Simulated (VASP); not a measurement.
Runs of VASP 6.6.1 on Mo. The structure is that of space group P6/mmm (No. 191), or close to it. The cells are those of the table. This isn't the form of Mo at room conditions, which is bcc.

| cell | gap on the mesh (eV) | pressure (GPa) |
| --- | --- | --- |
| a = 2.736, b = 2.736, c = 2.619 Å, angles 90.0, 90.0, 120.0°, 1 atom | none | -8.0 |
| a = 2.804, b = 2.804, c = 2.619 Å, angles 90.0, 90.0, 120.0°, 1 atom | none | (b) |
| a = 2.804, b = 2.804, c = 2.683 Å, angles 90.0, 90.0, 120.0°, 1 atom | none | -20.0 |
| a = 2.804, b = 2.804, c = 2.555 Å, angles 90.0, 90.0, 120.0°, 1 atom | none | -12.8 |
| a = 2.804, b = 2.804, c = 2.427 Å, angles 90.0, 90.0, 120.0°, 1 atom | none | (a) |

Alike in all rows: task single point; level PBEsol; potentials or basis VASP PAW PBE potentials, release 64 (Mo_sv); no spin polarisation; k mesh 18 × 18 × 18; cutoff (eV) 520; smearing gaussian 0.15 eV.

Problem. Estimate the missing entries.

Solution. (a) -1.8; (b) -16.8.

Caveats: the PAW data sets were made with another functional, which shifts forces and pressure a little; the stress differs along the axes, from -17 to -3 GPa (at least some runs); the stress differs along the axes, from -21 to -15 GPa (at least some runs); the stress differs along the axes, from -27 to -16 GPa (at least some runs); the cell stands under tension (at least some runs); the stress differs along the axes, from -6 to 7 GPa (at least some runs).

A k mesh can miss the band edges, and the runs leave out spin-orbit coupling on Mo.

A gap of «none» marks levels without a gap at the run's occupations.

Time and hardware: 5 timed runs behind this (PBEsol single point) took 25 to 37 s of wall time each (median 25 s), on one MPI rank of Intel Xeon Platinum 8559C (Emerald Rapids). Launch command: `mpirun -np 1 vasp_std > vasp.out`. The hosts were shared with other jobs, which can slow a run.
